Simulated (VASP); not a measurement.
A run of VASP 6.6.1 is set up as follows.

File INCAR:

```
PREC     = Accurate       # precision mode
ENCUT    = 400            # plane-wave cutoff, eV
EDIFF    = 1E-6           # SCF threshold, eV
ISMEAR   = 0              # smearing method
SIGMA    = 0.05           # smearing width, eV
LREAL    = F              # projectors in reciprocal space
LASPH    = T              # aspherical terms in the spheres
NELM     = 120            # most SCF steps
ALGO     = Normal         # electronic algorithm
ISIF     = 2              # what is computed and relaxed
LWAVE    = F              # write WAVECAR
LCHARG   = F              # write CHGCAR
LDIPOL   = T            
IDIPOL   = 3            
DIPOL    = 0.5 0.5 0.385
GGA      = PE             # functional
IVDW     = 12             # dispersion correction
NBANDS   = 26             # bands
GGA_COMPAT= F            
NELMDL   = -8
```

The input KPOINTS:

```
Automatic mesh
0
Gamma
  6 6 1
```

The input POSCAR:

```
InSb
1.0
    4.6453223757      0.0000000000      0.0000000000
   -2.3226611879      4.0229671861      0.0000000000
    0.0000000000      0.0000000000     19.0491149520
In Sb
2 2
Direct
    0.3333333333      0.6666666667      0.2768925217
    0.4444444444      1.2222222222      0.5327866926
    0.6666666667      0.3333333333      0.2362314476
    0.7777777778      0.8888888889      0.4921256184
```

Potentials or basis: VASP PAW PBE potentials, release 64 (In_d, Sb).

The run is started by

```bash
$ cat potpaw_PBE.64/In_d/POTCAR potpaw_PBE.64/Sb/POTCAR > POTCAR
$ mpirun -np 1 vasp_std > vasp.out
```

(1) Predict the largest force.

(2) Estimate the dispersion energy per atom.

(3) Predict the band gap on the k mesh.

Answers

(1) 0.154 eV/Å.

(2) -0.186 eV.

(3) 0.16 eV.

Caveat: the cell differs from its parent crystal (layers slid over each other); semilocal functionals underestimate gaps, and a narrow one can read as zero; spin-orbit coupling is left out, which moves the levels of the heavy elements.

Run time: the PBE+D3(BJ) single point behind this (4 atoms in its input) took 6 min of wall time on one MPI rank of Intel Xeon 8481C. The host was shared with other jobs.
